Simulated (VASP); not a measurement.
# CaSe (P1) in VASP: single point with PBE

Aim: the single point of CaSe with PBE.

Everything below comes from runs of VASP 6.6.1. Logs are shortened: lines on timing, memory, paths and dates and some standing lists are left out, and cuts for length are marked.

### Step 1. The cell of the first run

The typed cell holds 16 atoms: a = 8.263 Å, b = 8.263 Å, c = 7.163 Å, α = 90.00°, β = 90.00°, γ = 120.00°.

### Step 2. Single point, PBE

INCAR reads:

```
SYSTEM = CaSe
PREC = Accurate
ENCUT = 520
EDIFF = 1E-7
ISMEAR = -1
SIGMA = 0.052
LREAL = Auto
LASPH = .TRUE.
NELM = 80
ALGO = Normal
ISIF = 2
LWAVE = .FALSE.
LCHARG = .FALSE.
GGA = PE
NBANDS = 78
```

KPOINTS reads:

```
Automatic mesh
0
G
  3 3 3
  0 0 0
```

POSCAR reads:

```
CaSe
1.0
    8.2633643626      0.0000000000      0.0000000000
   -4.1316821813      7.1562834587      0.0000000000
    0.0000000000      0.0000000000      7.1625031895
Ca Se
8 8
Direct
    0.0160789805      0.0181711639      0.0001693542
    0.0028119181      0.0112537465      0.4920120671
   -0.0051614108      0.4975153682     -0.0069387753
   -0.0211296905      0.4882112370      0.4752126331
    0.4832512598     -0.0064263804      0.0026781140
    0.5134017851      0.0018038693      0.4944447362
    0.5042992296      0.4972938845     -0.0146504647
    0.4857398133      0.5026824358      0.4949958005
    0.1657875323      0.3339435915      0.2510657172
    0.3259749626      0.1665991861      0.7511075189
    0.1524491953      0.8259491165      0.2566672505
    0.3299402220      0.6619638570      0.7527387922
    0.6811246212      0.3276091582      0.2453291752
    0.8456865821      0.1653833316      0.7561197331
    0.6793789051      0.8547323531      0.2599264462
    0.8442990992      0.6760067608      0.7580030132
```

Potentials or basis: VASP PAW PBE potentials, release 64 (Ca_sv, Se).

On the command line:

```console
> cat potpaw_PBE.64/Ca_sv/POTCAR potpaw_PBE.64/Se/POTCAR > POTCAR
> mpirun -np 1 vasp_std > vasp.out
```

OUTCAR:

```text
SYSTEM = CaSe
   PREC = Accurate
   ENCUT = 520
   EDIFF = 1E-7
   ISMEAR = -1
   LREAL = Auto
   LASPH = .TRUE.
   NELM = 80
   ISIF = 2
   GGA = PE

 ion  position               nearest neighbor table
   1  0.016  0.018  0.000-  10 2.85  14 2.87   9 2.89
   2  0.003  0.011  0.492-  15 2.85   9 2.88  14 2.92  11 2.93  10 2.97
   3  0.995  0.498  0.993-  13 2.88  16 2.90  14 2.92  12 2.95
   4  0.979  0.488  0.475-  13 2.69  11 2.88   9 2.93
   5  0.483  0.994  0.003-  13 2.97  10 2.97  12 2.97
   6  0.513  0.002  0.494-  15 2.80  13 2.94
   7  0.504  0.497  0.985-  10 2.90  16 2.93  12 2.94
   8  0.486  0.503  0.495-   9 2.88  12 2.91
   9  0.166  0.334  0.251-   8 2.88   2 2.88   1 2.89   4 2.93
  10  0.326  0.167  0.751-   1 2.85   7 2.90   2 2.97   5 2.97
  11  0.152  0.826  0.257-   4 2.88   2 2.93
  12  0.330  0.662  0.753-   8 2.91   7 2.94   3 2.95   5 2.97
  13  0.681  0.328  0.245-   4 2.69   3 2.88   6 2.94   5 2.97
  14  0.846  0.165  0.756-   1 2.87   2 2.92   3 2.92
  15  0.679  0.855  0.260-   6 2.80   2 2.85
  16  0.844  0.676  0.758-   3 2.90   7 2.93

  LATTYP: Found a hexagonal cell.
 ALAT       =     8.2633643626
 C/A-ratio  =     0.8667780912

  Lattice vectors:

 A1 = (   8.2633643626,   0.0000000000,   0.0000000000)
 A2 = (  -4.1316821813,   7.1562834587,   0.0000000000)
 A3 = (   0.0000000000,   0.0000000000,   7.1625031895)

Analysis of symmetry for initial positions (statically):
=====================================================================
 Subroutine PRICEL returns:
 Original cell was already a primitive cell.

 Routine SETGRP: Setting up the symmetry group for a
 hexagonal supercell.

 Subroutine GETGRP returns: Found  1 space group operations
 (whereof  1 operations were pure point group operations)
 out of a pool of 24 trial point group operations.

The static configuration has the point symmetry C_1 .

Analysis of symmetry for dynamics (positions and initial velocities):
=====================================================================
 Subroutine PRICEL returns:
 Original cell was already a primitive cell.

 Routine SETGRP: Setting up the symmetry group for a
 hexagonal supercell.

 Subroutine GETGRP returns: Found  1 space group operations
 (whereof  1 operations were pure point group operations)
 out of a pool of 24 trial point group operations.

The dynamic configuration has the point symmetry C_1 .

 Subroutine INISYM returns: Found  1 space group operations
 (whereof  1 operations are pure point group operations),
 and found     1 'primitive' translations

----------------------------------------------------------------------------------------

                                     Primitive cell

  volume of cell :     423.5545

  direct lattice vectors                    reciprocal lattice vectors
     8.263364363  0.000000000  0.000000000     0.121016085  0.069868669  0.000000000
    -4.131682181  7.156283459  0.000000000     0.000000000  0.139737338  0.000000000
     0.000000000  0.000000000  7.162503189     0.000000000  0.000000000  0.139615994

  length of vectors
     8.263364363  8.263364363  7.162503189     0.139737338  0.139737338  0.139615994

  position of ions in fractional coordinates (direct lattice)
     0.016078980  0.018171164  0.000169354
     0.002811918  0.011253747  0.492012067
     0.994838589  0.497515368  0.993061225
     0.978870310  0.488211237  0.475212633
     0.483251260  0.993573620  0.002678114
     0.513401785  0.001803869  0.494444736
[... 8 lines left out ...]
     0.679378905  0.854732353  0.259926446
     0.844299099  0.676006761  0.758003013

  ion indices of the primitive-cell ions
   primitive index   ion index
                 1           1
                 2           2
                 3           3
                 4           4
                 5           5
                 6           6
[... 8 lines left out ...]
                15          15
                16          16

----------------------------------------------------------------------------------------

 KPOINTS: Automatic mesh

Automatic generation of k-mesh.
 Grid dimensions read from file:
 generate k-points for:    3    3    3

 Generating k-lattice:

  Cartesian coordinates                     Fractional coordinates (reciprocal lattice)
     0.040338695  0.023289556  0.000000000     0.333333333 -0.000000000  0.000000000
     0.000000000  0.046579113  0.000000000     0.000000000  0.333333333  0.000000000
     0.000000000  0.000000000  0.046538665     0.000000000  0.000000000  0.333333333

  Length of vectors
     0.046579113  0.046579113  0.046538665

  Shift w.r.t. Gamma in fractional coordinates (k-lattice)
     0.000000000  0.000000000  0.000000000

 Subroutine IBZKPT returns following result:
 ===========================================

 Found     14 irreducible k-points:

 Following reciprocal coordinates:
            Coordinates               Weight
  0.000000  0.000000  0.000000      1.000000
  0.333333  0.000000  0.000000      2.000000
  0.000000  0.333333  0.000000      2.000000
 -0.333333  0.333333  0.000000      2.000000
  0.333333  0.333333  0.000000      2.000000
  0.000000  0.000000  0.333333      2.000000
  0.333333  0.000000  0.333333      2.000000
  0.000000  0.333333  0.333333      2.000000
 -0.333333  0.333333  0.333333      2.000000
 -0.333333 -0.000000  0.333333      2.000000
  0.000000 -0.333333  0.333333      2.000000
  0.333333 -0.333333  0.333333      2.000000
  0.333333  0.333333  0.333333      2.000000
 -0.333333 -0.333333  0.333333      2.000000
   k-points           NKPTS =     14   k-points in BZ     NKDIM =     14   number of bands    NBANDS=     78
   number of dos      NEDOS =    301   number of ions     NIONS =     16
   total plane-waves  NPLWV = 221184
   dimension x,y,z NGX =    64 NGY =   64 NGZ =   54
   dimension x,y,z NGXF=   128 NGYF=  128 NGZF=  108
   ions per type =               8   8
   NGX,Y,Z   is equivalent  to a cutoff of  12.88, 12.88, 12.53 a.u.
   NGXF,Y,Z  is equivalent  to a cutoff of  25.75, 25.75, 25.07 a.u.
 SYSTEM =  CaSe
   PREC   = accura    normal or accurate (medium, high low for compatibility)
   ISTART =      0    job   : 0-new  1-cont  2-samecut
   ICHARG =      2    charge: 1-file 2-atom 10-const
   ISPIN  =      1    spin polarized calculation?
   LNONCOLLINEAR =      F non collinear calculations
   LSORBIT =      F    spin-orbit coupling
   LASPH  =      T    aspherical Exc in radial PAW
   ENCUT  =  520.0 eV  38.22 Ry    6.18 a.u.  15.36 15.36 13.32*2*pi/ulx,y,z
   NELM   =     80;   NELMIN=  2; NELMDL= -5     # of ELM steps
   EDIFF  = 0.1E-06   stopping-criterion for ELM
   LREAL  =      T    real-space projection
   EDIFFG = 0.1E-05   stopping-criterion for IOM
   NSW    =      0    number of steps for IOM
   IBRION =     -1    ionic relax: 0-MD 1-quasi-New 2-CG
   NFREE  =      0    steps in history (QN), initial steepest desc. (CG)
   ISIF   =      2    stress and relaxation
   ISYM   =      2    0-nonsym 1-usesym 2-fastsym
   POTIM  = 0.5000    time-step for ionic-motion
   TEBEG  =    0.0;   TEEND  =   0.0 temperature during run
   PSTRESS=    0.0 pullay stress
   NELECT =     128.0000    total number of electrons
   NUPDOWN=      -1.0000    fix difference up-down
   EMIN   =  10.00;   EMAX   =-10.00  energy-range for DOS
   EFERMI =   0.00;   METHOD = LEGACY
   ISMEAR =    -1;   SIGMA  =   0.05  broadening in eV -4-tet -1-fermi 0-gaus
   EFERMI_NEDOS =   21; number of points for ismear=-14 and -15
   IALGO  =     38    algorithm
   IMIX   =      4    mixing-type and parameters
     AMIX     =   0.40;   BMIX     =  1.00
     AMIX_MAG =   1.60;   BMIX_MAG =  1.00
  volume/ion in A,a.u.               =      26.47       178.64
  Fermi-wavevector in a.u.,A,eV,Ry     =   1.098605  2.076063 16.421332  1.206934
  Thomas-Fermi vector in A             =   2.234986
   LORBIT       =      0    0 simple, 1 ext, 2 COOP (PROOUT), +10 PAW based schemes
   GGA     = PE    functional components
   LHFCALC =     F    Hartree Fock is set to
   AEXX    =    0.0000 exact exchange contribution
   IVDW    =     0    specifies the selected vdW correction
   LEPSILON=     F    determine dielectric tensor
   LRPA    =     F    only Hartree local field effects (RPA)
 non-spin polarized calculation
  energy-cutoff  :      520.00
  volume of cell :      423.55
 maximum number of plane-waves:     11451
 NGX is ok and might be reduce to    64
   NGX = 31   NGY = 31   NGZ = 27

 number of electron     128.0000005 magnetization

 Free energy of the ion-electron system (eV)
  ---------------------------------------------------
  ext. energy  EPLUGINS =         0.00000000
  ---------------------------------------------------
  free energy    TOTEN  =       -74.16016425 eV

  energy without entropy =      -74.16016425  energy(sigma->0) =      -74.16016425

 E-fermi :   3.5195     XC(G=0):  -9.0323

 val. band max:        2.4046593754   @ k =   0.0000   0.0000   0.0000
 cond. band min:       4.5908021118   @ k =   0.0000   0.0000   0.0000
 fundamental gap:      2.1861427364
 Fermi energy:         3.5194680705

 k-point     1 :       0.0000    0.0000    0.0000
  band No.  band energies     occupation
      1     -37.7654      2.00000
      2     -37.7039      2.00000
      3     -37.6890      2.00000
      4     -37.6161      2.00000
      5     -37.4536      2.00000
      6     -37.3899      2.00000
[... 68 lines left out ...]
     75       6.3132      0.00000
     76       6.3550      0.00000

 k-point     2 :       0.3333    0.0000    0.0000
  band No.  band energies     occupation
      1     -37.7654      2.00000
      2     -37.7039      2.00000
      3     -37.6890      2.00000
      4     -37.6161      2.00000
      5     -37.4536      2.00000
      6     -37.3899      2.00000
[... 940 lines left out ...]
 k-point    14 :      -0.3333   -0.3333    0.3333
  band No.  band energies     occupation
      1     -37.7647      2.00000
      2     -37.7045      2.00000
      3     -37.6885      2.00000
      4     -37.6167      2.00000
      5     -37.4529      2.00000
      6     -37.3905      2.00000
[... 68 lines left out ...]
     75       6.3654      0.00000
     76       6.7346      0.00000
 [bands above 76 left out]

------------------------ aborting loop because EDIFF is reached ----------------------------------------

  FORCE on cell =-STRESS in cart. coord.  units (eV):
  Direction    XX          YY          ZZ          XY          YZ          ZX
  --------------------------------------------------------------------------------------
  -------------------------------------------------------------------------------------
  Total        3.8331361      3.2725383      4.2417752      0.3443045      0.6140867      0.3329353
  in kB       14.4995845     12.3790139     16.0453415      1.3023989      2.3229028      1.2593927
  external PRESSURE =      14.3079800 kB  Pullay stress =       0.0000000 kB

 VOLUME and BASIS-vectors are now :
 -----------------------------------------------------------------------------
  energy-cutoff  :      520.00
  volume of cell :      423.55
      direct lattice vectors                 reciprocal lattice vectors
     8.263364363  0.000000000  0.000000000     0.121016085  0.069868669  0.000000000
    -4.131682181  7.156283459  0.000000000     0.000000000  0.139737338  0.000000000
     0.000000000  0.000000000  7.162503189     0.000000000  0.000000000  0.139615994

 POSITION                                       TOTAL-FORCE (eV/Angst)
 -----------------------------------------------------------------------------------
      0.05779      0.13004      0.00121        -0.267834     -0.567026      0.026576
     -0.02326      0.08053      3.52404         0.171169     -0.351580      0.492911
      6.16514      3.56036      7.11280         0.207934      0.151312     -0.269376
      6.07163      3.49378      3.40371         0.551140      0.491232      1.256161
     -0.11185      7.11029      0.01918         0.343707     -0.067888     -0.176528
      4.23497      0.01291      3.54146        -0.444385     -0.079185      0.543218
[... 8 lines left out ...]
      2.08247      6.11671      1.86172        -0.060847     -0.729426     -0.530280
      4.18371      4.83770      5.42920        -0.254720     -0.206368     -0.382909
 -----------------------------------------------------------------------------------
    total drift:                                0.008959     -0.000043     -0.015964

  FREE ENERGIE OF THE ION-ELECTRON SYSTEM (eV)
  ---------------------------------------------------
  free  energy   TOTEN  =       -74.1601642479 eV

  energy  without entropy=      -74.1601642476  energy(sigma->0) =      -74.16016425
```

Wall time 6.7 min (1 thread of Intel Xeon 6975P-C (Granite Rapids), shared host); peak memory 0.64 GiB.

Results:

```yaml
Free_energy: -74.1602 eV
Pressure: 1.4 GPa
Largest_force: 1.457 eV/Å
Band_gap_on_the_k_mesh: 2.19 eV
```

Forces in eV/Å, atoms in the order of the input:
```
Ca  -0.268 -0.567  0.027
Ca   0.171 -0.352  0.493
Ca   0.208  0.151 -0.269
Ca   0.551  0.491  1.256
Ca   0.344 -0.068 -0.177
Ca  -0.444 -0.079  0.543
Ca   0.026  0.321  0.380
Ca   0.452  0.174  0.082
Se   0.231  0.331 -0.223
Se   0.548  0.156 -0.282
Se   0.375  0.298 -0.221
Se  -0.018  0.181 -0.155
Se  -1.210 -0.176 -0.301
Se  -0.651  0.074 -0.240
Se  -0.061 -0.729 -0.530
Se  -0.255 -0.206 -0.383
```

Stress tensor (GPa, compression positive):
```
1.45 0.13 0.13
0.13 1.24 0.23
0.13 0.23 1.60
```

Levels at points of the mesh, in eV from the valence-band top:
```csv
k point,band 61,band 62,band 63,band 64,band 65,band 66,band 67,band 68
"(0.00, 0.00, 0.00)",-0.78,-0.37,-0.02,0.00,2.19,2.22,2.25,2.47
```

Caveat: the atoms stand as in a frame of molecular dynamics; an odd mesh through Γ misses points on the zone boundary, where band edges can lie; forces of over 1 eV/Å act on the atoms, so gaps and moduli don't describe the material at rest.
